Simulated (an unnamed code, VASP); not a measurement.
Two plane-wave programs on GeSb4Te4

File INCAR:

```
SYSTEM = GeSb4Te4
ALGO = Normal ; EDIFF = 1E-6
ENCUT = 520 ; GGA = PE
ISIF = 2 ; ISMEAR = 0
LASPH = .TRUE. ; LCHARG = .FALSE.
LREAL = .FALSE. ; LWAVE = .FALSE.
NBANDS = 39 ; NELM = 60
PREC = Accurate ; SIGMA = 0.03
```

File KPOINTS:

```
k-points
0
G
  9 9 2
  0 0 0
```

The input POSCAR:

```
GeSb4Te4
1.0
   -4.3299846501      0.0000000000      0.0000000000
   -2.1649923251     -3.7498767050      0.0000000000
   -1.0827126618     -0.6251044467     17.6486093019
Ge Sb Te
1 4 4
Direct
   -0.1031956350     -0.1031956350      0.6190500000
    0.3061363619      0.3061363619      0.1631491990
    0.6541723681      0.6541723681      0.0749508010
    0.5983499476      0.5983499476      0.4098183509
    0.1952587824      0.1952587824      0.8282816491
    0.2460544679      0.2460544679      0.5235684789
    0.5475542621      0.5475542621      0.7145315211
    0.9478201138      0.9478201138      0.3130167137
   -0.1542113838     -0.1542113838      0.9250832863
```

Input for the unnamed code:

```yaml
crystal:
  lattice:
    - [-4.3299846501, 0.0, 0.0]
    - [-2.1649923251, -3.749876705, 0.0]
    - [-1.0827126618, -0.6251044467, 17.6486093019]
  atoms:
    - { symbol: Ge, position: [-0.103195635, -0.103195635, 0.61905] }
    - { symbol: Sb, position: [0.3061363619, 0.3061363619, 0.163149199] }
    - { symbol: Sb, position: [0.6541723681, 0.6541723681, 0.074950801] }
    - { symbol: Sb, position: [0.5983499476, 0.5983499476, 0.4098183509] }
    - { symbol: Sb, position: [0.1952587824, 0.1952587824, 0.8282816491] }
    - { symbol: Te, position: [0.2460544679, 0.2460544679, 0.5235684789] }
    - { symbol: Te, position: [0.5475542621, 0.5475542621, 0.7145315211] }
    - { symbol: Te, position: [0.9478201138, 0.9478201138, 0.3130167137] }
    - { symbol: Te, position: [-0.1542113838, -0.1542113838, 0.9250832863] }
basis:
  ecutwfc: 420
kpoints:
  mp_grid: { grid: [9, 9, 2] }
hamiltonian:
  xc: pbe
scf:
  occupations: { method: gaussian, width: 0.03 }
output:
  forces: true
  stress: true
  eigenvalues: true
```

Alike in both runs: task single point; functional PBE; k mesh 9 × 9 × 2; occupations gaussian, width 0.03 eV; no spin polarisation.

|  | VASP | unnamed code |
| --- | --- | --- |
| version | VASP 6.6.1 | unnamed code |
| potentials or method | VASP PAW PBE potentials, release 64 (Ge_d, Sb, Te) | scalar-relativistic, plane waves, PAW |
| plane-wave cutoff (eV) | 520 | 420 |
| valence electrons in the cell | 58 | 138 |

|  | VASP | unnamed code | unnamed code less VASP |
| --- | --- | --- | --- |
| gap on the k mesh at the Fermi level (eV) | 0.07 | 0.08 | +0.011 |
| least direct gap on the mesh (eV) | 0.15 | 0.14 | -0.004 |
| pressure (GPa) | 1.0 | 1.0 | 0.00 |
| traceless stress, the component that is largest in VASP (GPa) | 1.58 | 1.59 | +0.011 |
| rms of the force components (eV/Å) | 0.283 | 0.289 | +0.0054 |

Atom by atom the forces differ by 0.015 eV/Å (rms over components). The functional is the same, so the differences come from potentials, cutoffs and numerics. VASP's potentials hold 58 valence electrons a cell and the unnamed code's 138, so a difference there can come from the potentials and not from the codes.

Spin-orbit coupling is off throughout.

Cost of the runs:

- unnamed code: 20 s of wall time on 2 threads of an AMD EPYC 9R45 (Zen 5), started by `dft run input.yaml --threads 2 --pin off --max-ram 5120MiB --backend cpu --events-out ev --progress --plain --runs-dir out`.

Each time is that of a single run on a host shared with other jobs, which can slow it. A time includes anything else that the run computed. The unnamed code was a development build.
